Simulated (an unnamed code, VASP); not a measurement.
One calculation of MgS, two programs

File INCAR:

```
SYSTEM = MgS
PREC     = Accurate       ! precision mode
ENCUT    = 600            ! plane-wave cutoff, eV
EDIFF    = 1E-6           ! SCF threshold, eV
ISMEAR   = 0              ! smearing method
SIGMA    = 0.1            ! smearing width, eV
LREAL    = .False.        ! projectors in reciprocal space
LASPH    = .True.         ! aspherical terms in the spheres
NELM     = 100            ! most SCF steps
ALGO     = Normal         ! electronic algorithm
ISIF     = 3              ! what is computed and relaxed
LWAVE    = .False.        ! write WAVECAR
LCHARG   = .False.        ! write CHGCAR
GGA      = PE             ! functional
IBRION   = 2              ! ionic algorithm
NSW      = 80             ! ionic steps
EDIFFG   = -0.025         ! ionic threshold
```

File KPOINTS:

```
regular mesh
0
Gamma
  4 4 4
  0 0 0
```

Contents of POSCAR:

```
MgS
1.0
   -0.0190165567     -0.0187034393      5.1496797234
   -4.2125725401      4.1798501852      2.5750950244
   -4.3580852405     -4.3440663249      2.6055782859
Mg S
4 4
Direct
    0.6368672959      0.4833282851      0.2174534445
    0.3711155495      0.4828084329      0.7947011533
    0.1903854568      0.1906225714      0.4881746122
    0.8428140040      0.7835793905      0.4994408588
    0.6572945764      0.2327519001      0.4887088629
    0.2967040512      0.8305097061      0.5022881648
    0.1459052995      0.5085262334      0.1919639763
    0.8589137668      0.4878734805      0.8172689273
```

Input for the unnamed code:

```yaml
crystal:
  lattice:
    - [-0.0190165567, -0.0187034393, 5.1496797234]
    - [-4.2125725401, 4.1798501852, 2.5750950244]
    - [-4.3580852405, -4.3440663249, 2.6055782859]
  atoms:
    - { symbol: Mg, position: [0.6368672959, 0.4833282851, 0.2174534445] }
    - { symbol: Mg, position: [0.3711155495, 0.4828084329, 0.7947011533] }
    - { symbol: Mg, position: [0.1903854568, 0.1906225714, 0.4881746122] }
    - { symbol: Mg, position: [0.842814004, 0.7835793905, 0.4994408588] }
    - { symbol: S, position: [0.6572945764, 0.2327519001, 0.4887088629] }
    - { symbol: S, position: [0.2967040512, 0.8305097061, 0.5022881648] }
    - { symbol: S, position: [0.1459052995, 0.5085262334, 0.1919639763] }
    - { symbol: S, position: [0.8589137668, 0.4878734805, 0.8172689273] }
basis:
  ecutwfc: 420
kpoints:
  mp_grid: { grid: [4, 4, 4] }
hamiltonian:
  xc: pbe
scf:
  occupations: { method: gaussian, width: 0.1 }
  lower_state_search: "off"
output:
  forces: true
  stress: true
  eigenvalues: true
relax:
  adjacent_minimum: "off"
  f_tol: 0.025
  max_steps: 60
  cell: { stress_tol: 0.25 }
```

Change from the starting cell: cell x1, atoms moved at random (sigma 0.1 Å) and cell strained at random (1.5 %), then relaxed without symmetry.

Alike in both runs: task relaxation of cell and atoms; functional PBE; k mesh 4 × 4 × 4; occupations gaussian, width 0.1 eV; no spin polarisation.

|  | VASP | unnamed code |
| --- | --- | --- |
| version | VASP 6.6.1 | unnamed code |
| potentials or method | VASP PAW PBE potentials, release 64 (Mg, S) | scalar-relativistic, plane waves, PAW |
| plane-wave cutoff (eV) | 600 | 420 |
| valence electrons in the cell | 32 | 64 |

VASP gave:

| Quantity | Value |
| --- | --- |
| gap on the k mesh at the Fermi level, each at its own relaxed structure (eV) | 2.95 |
| relaxed volume (Å³/atom) | 23.98 |
| relaxed length of the cell vector where the two differ most in proportion (Å) | 6.588 |

Problem. Which values does the unnamed code return?

Solution. gap on the k mesh at the Fermi level, each at its own relaxed structure (eV): 2.94; relaxed volume (Å³/atom): 24.06; relaxed length of the cell vector where the two differ most in proportion (Å): 6.599.

VASP's potentials hold 32 valence electrons a cell and the unnamed code's 64, so a difference there can come from the potentials and not from the codes.

Cost of the runs:

- unnamed code: 23 s of wall time on 4 threads of an Arm Neoverse V2, started by `dft run input.yaml --threads 4 --pin off --max-ram 8192MiB --backend cpu --events-out ev --progress --plain --runs-dir out`.

Each time is that of a single run on a shared host, so it is rough. The unnamed code's time covers its whole relaxation, of 5 steps. The unnamed code was a development build. These times show the scale of the cost.
